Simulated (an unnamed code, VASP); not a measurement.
## One calculation of InSe, two programs

POSCAR

```
InSe
1.0
    4.0355976621      0.0000000000      0.0000000000
   -2.0177988311      3.4949300948      0.0000000000
    0.0000000000      0.0000000000     16.6223615790
In Se
4 4
Direct
    0.0000000000      0.0000000000      0.5840230059
    0.0000000000      0.0000000000      0.4159769941
    0.3333333333      0.6666666667      0.9159831805
    0.3333333333      0.6666666667      0.0840168195
    0.6666666667      0.3333333333      0.8386571915
    0.6666666667      0.3333333333      0.1613428085
    0.3333333333      0.6666666667      0.6612619172
    0.3333333333      0.6666666667      0.3387380828
```

Contents of INCAR.step1:

```
ALGO = Normal ; EDIFF = 1E-5
ENCUT = 550 ; GGA = PE
GGA_COMPAT = F ; ISMEAR = 0
LASPH = T ; LCHARG = F
LREAL = F ; LWAVE = T
NBANDS = 48 ; NELM = 120
PREC = Accurate ; SIGMA = 0.01
```

Contents of INCAR.step2:

```
ALGO = Normal ; EDIFF = 1E-6
ENCUT = 550 ; GGA_COMPAT = F
ISIF = 2 ; ISMEAR = 0
ISTART = 1 ; LASPH = T
LCHARG = T ; LELF = T
LMIXTAU = T ; LREAL = F
LVHAR = T ; LWAVE = F
METAGGA = R2SCAN ; NBANDS = 48
NELM = 120 ; PREC = Accurate
SIGMA = 0.01
```

The input KPOINTS:

```
k-points
0
Gamma
  12 12 2
```

Input for the unnamed code:

```yaml
crystal:
  lattice:
    - [4.0355976621, 0.0, 0.0]
    - [-2.0177988311, 3.4949300948, 0.0]
    - [0.0, 0.0, 16.622361579]
  atoms:
    - { symbol: In, position: [0.0, 0.0, 0.5840230059] }
    - { symbol: In, position: [0.0, 0.0, 0.4159769941] }
    - { symbol: In, position: [0.3333333333, 0.6666666667, 0.9159831805] }
    - { symbol: In, position: [0.3333333333, 0.6666666667, 0.0840168195] }
    - { symbol: Se, position: [0.6666666667, 0.3333333333, 0.8386571915] }
    - { symbol: Se, position: [0.6666666667, 0.3333333333, 0.1613428085] }
    - { symbol: Se, position: [0.3333333333, 0.6666666667, 0.6612619172] }
    - { symbol: Se, position: [0.3333333333, 0.6666666667, 0.3387380828] }
basis:
  ecutwfc: 500
kpoints:
  mp_grid: { grid: [12, 12, 2] }
  band_path:
    path:
      - [[0.0, 0.0, 0.0], [0.5, 0.0, 0.0], [0.33333333, 0.33333333, 0.0], [0.0, 0.0, 0.0], [0.0, 0.0, 0.5], [0.5, 0.0, 0.5], [0.33333333, 0.33333333, 0.5], [0.0, 0.0, 0.5]]
      - [[0.5, 0.0, 0.5], [0.5, 0.0, 0.0]]
      - [[0.33333333, 0.33333333, 0.5], [0.33333333, 0.33333333, 0.0]]
    npoints: 14
hamiltonian:
  xc: r2scan
scf:
  occupations: { method: gaussian, width: 0.01 }
  n_extra_bands: 20
output:
  forces: true
  stress: true
  eigenvalues: true
  populations: true
  dos: { projected: true, de: 0.02, nscf_kmesh: { grid: [18, 18, 3] } }
  bader: true
  write_density: true
  write_potential: true
  elf: true
  volumetric_format: npy
```

Alike in both runs: task single point; functional r2SCAN; k mesh 12 × 12 × 2; occupations gaussian, width 0.01 eV; no spin polarisation.

```csv
,VASP,unnamed code
version,VASP 6.6.1,unnamed code
potentials or method,"VASP PAW PBE potentials, release 64 (In_d, Se)","scalar-relativistic, plane waves, PAW"
plane-wave cutoff (eV),550,500
valence electrons in the cell,76,116
```

VASP gave:

```
gap on the k mesh at the Fermi level (eV)                     : 0.71
least direct gap on the mesh (eV)                             : 0.71
pressure (GPa)                                                : 0.1
traceless stress, the component that is largest in VASP (GPa) : 0.16
rms of the force components (eV/Å)                            : 0.113
```

What did the unnamed code give for the same quantities?

gap on the k mesh at the Fermi level (eV): 0.72; least direct gap on the mesh (eV): 0.72; pressure (GPa): 0.1; traceless stress, the component that is largest in VASP (GPa): 0.15; rms of the force components (eV/Å): 0.120.

VASP's potentials were made for PBE, not for r2SCAN. Atom by atom the forces differ by 0.007 eV/Å (rms over components). VASP's potentials hold 76 valence electrons a cell and the unnamed code's 116, so a difference there can come from the potentials and not from the codes.

How long it took:

|  | unnamed code | VASP |
| --- | --- | --- |
| wall time | 151 s | not given |
| run on | 4 threads | 1 core |
| processor | Intel Xeon at 2.7 GHz | Intel Xeon 6975P-C (Granite Rapids) |
| launch command | `dft run input.yaml --threads 4 --pin off --max-ram 10240MiB --backend cpu --events-out ev --progress --plain --runs-dir out` | `mpirun -np 1 vasp_std > vasp.out` |

Each time is that of a single run on a host shared with other jobs, which can slow it. A run may also have computed things that aren't shown. The unnamed code was a development build.
